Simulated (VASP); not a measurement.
Write the native input for VASP 6.6.1 that does the following.

| Property | Result |
| --- | --- |
| Task | single point |
| Functional | PBE |
| Potentials or basis | VASP PAW PBE potentials, release 64 (Tl_d, O) |
| Cutoff | 520 eV |
| k mesh | 4 × 3 × 4 |
| Occupations | fermi-dirac, width 0.1 eV |
| Spin | no spin polarisation |
| Dipole correction | no |
| Further INCAR settings | ALGO = Normal; EDIFF = 1e-06; NBANDS = 26 |

The structure of TlO4 lies in POSCAR:

```
TlO4
1.0
   -0.0021670000      3.7470720000      3.7308560000
    3.7514870000     -0.0184130000      3.7471020000
    3.7283110000      3.7401420000      0.0047630000
Tl O
1 4
Direct
    0.4834349932      0.5160923064      0.4810290841
    0.1333370191      0.1084287730      0.1175960935
    0.6264013960      0.1343042624      0.1563769003
    0.1299752948      0.1349724752      0.5994666674
    0.1469411454      0.5835864794      0.1569770683
```

The input as run:

INCAR

```
  PREC = Accurate
  ENCUT = 520
  EDIFF = 1E-6
  ISMEAR = -1
  SIGMA = 0.1
  LREAL = F
  LASPH = T
  NELM = 120
  ALGO = Normal
  ISIF = 2
  LWAVE = F
  LCHARG = F
  GGA = PE
  NBANDS = 26
  GGA_COMPAT = F
```

KPOINTS

```
regular mesh
0
Gamma
  4 3 4
```

Potentials or basis: VASP PAW PBE potentials, release 64 (Tl_d, O).

Launch:

```sh
$ cat potpaw_PBE.64/Tl_d/POTCAR potpaw_PBE.64/O/POTCAR > POTCAR
$ mpirun -np 1 vasp_std > vasp.out
```

It gave:

The pressure is -12.2 GPa, the largest force is 1.064 eV/Å and the band gap on the k mesh is zero (an odd number of electrons rules out a gap without spin polarisation).

Caveat: the k points lie up to 0.48 Å⁻¹ apart, too coarse for converged energies and pressures of a metal; spin-orbit coupling is left out, which moves the levels of the heavy elements; an odd number of electrons without spin polarisation forces a metal; a magnetic or distorted state may lie lower.

It took 2.1 min on 1 thread of Intel(R) Xeon(R) Processor (Emerald Rapids) (shared host), peak memory 0.26 GiB.
